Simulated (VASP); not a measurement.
## Be2S: single point with PBE

Crystal: Be2S.

```
Be S
1.0
     4.20005    0.00000   -0.34290
     0.00000    5.82741    0.00000
    -4.39802    0.00000    3.63495
Be S
4 2
Direct
  0.73903 0.18879 0.47526
  0.48719 0.56702 0.28478
  0.73903 0.81121 0.97526
  0.48719 0.43298 0.78478
  0.89878 0.85710 0.42746
  0.89878 0.14290 0.92746
```

The cell was generated, and may not be a known phase.

* Program: VASP 6.6.1
* Task: single point
* Functional: PBE
* Potentials or basis: VASP PAW PBE potentials, release 64 (Be, S)
* Cutoff: 600 eV
* k mesh: 6 × 3 × 4
* Occupations: gaussian, width 0.2 eV
* Spin: no spin polarisation
* Dipole correction: no
* Further INCAR settings: ALGO = Normal; EDIFF = 1e-06; NBANDS = 19

```json
{"Pressure": "0.1 GPa", "Largest force": "0.037 eV/Å", "Band gap on the k mesh": "zero (bands 10 and 11 overlap by 0.57 eV)"}
```

Forces in eV/Å, atoms in the order of the input:
```
Be   0.013 -0.017  0.001
Be  -0.004 -0.030  0.009
Be   0.013  0.017  0.001
Be  -0.004  0.030  0.009
S   -0.008 -0.035 -0.010
S   -0.008  0.035 -0.010
```

Stress tensor (GPa, compression positive):
```
 0.24  0.00  0.03
 0.00 -0.05  0.00
 0.03  0.00  0.22
```

Levels at points of the mesh, in eV from the Fermi level:
| k point | band 8 | band 9 | band 10 | band 11 | band 12 | band 13 |
| --- | --- | --- | --- | --- | --- | --- |
| (0.00, 0.00, 0.00) | -2.20 | -1.44 | -1.17 | 1.92 | 3.13 | 3.96 |
| (0.50, 0.00, 0.00) | -3.71 | -1.66 | -1.29 | -0.68 | 0.93 | 5.28 |
| (0.00, 0.00, 0.50) | -3.55 | -0.89 | -0.89 | 1.74 | 1.74 | 3.71 |
| (0.50, 0.00, 0.50) | -2.31 | -0.10 | -0.10 | 3.41 | 3.41 | 5.60 |

Run time: 99 s on 1 thread of Intel Xeon 8481C, on a shared host, peak memory 0.27 GiB.

Caveat: the k points lie up to 0.43 Å⁻¹ apart, too coarse for converged energies and pressures of a metal; semilocal functionals underestimate gaps, and a narrow one can read as zero.
